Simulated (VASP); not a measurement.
Input of a VASP 6.6.1 run:

Contents of INCAR:

```
PREC = Accurate
ENCUT = 520
EDIFF = 1E-6
ISMEAR = 0
SIGMA = 0.1
LREAL = False
LASPH = True
NELM = 100
ALGO = Normal
ISIF = 2
LWAVE = False
LCHARG = False
GGA = PE
NBANDS = 55
```

The input KPOINTS:

```
regular mesh
0
Gamma
  3 3 3
```

Contents of POSCAR:

```
Sr3Cl2
1.0
    3.6416943531      2.1025332150      6.6284305980
   -3.6416943531      2.1025332150      6.6284305980
    0.0000000000     -4.2050664302      6.6284305980
Sr Cl
6 4
Direct
    0.0562500000      0.4437500000      0.7500000000
    0.7500000000      0.0562500000      0.4437500000
    0.4437500000      0.7500000000      0.0562500000
    0.9437500000      0.5562500000      0.2500000000
    0.2500000000      0.9437500000      0.5562500000
    0.5562500000      0.2500000000      0.9437500000
    0.8521800000      0.8521800000      0.8521800000
    0.6478200000      0.6478200000      0.6478200000
    0.1478200000      0.1478200000      0.1478200000
    0.3521800000      0.3521800000      0.3521800000
```

Potentials or basis: VASP PAW PBE potentials, release 64 (Sr_sv, Cl).

Launch:

```sh
$ cat potpaw_PBE.64/Sr_sv/POTCAR potpaw_PBE.64/Cl/POTCAR > POTCAR
$ mpirun -np 1 vasp_std > vasp.out
```

(1) Predict the largest force.

(2) Estimate the pressure.

(3) Estimate the band gap on the k mesh.

## Answers

(1) 1.062 eV/Å.

(2) 5.1 GPa.

(3) zero (bands 44 and 45 overlap by 0.43 eV).

Caveat: the cell stands under pressure; forces of over 1 eV/Å act on the atoms, so gaps and moduli don't describe the material at rest.

The PBE single point behind this (10 atoms in its input) needed 95 s of wall time on one MPI rank of AMD EPYC 9R45 (Zen 5). The host was shared, so the time is rough.
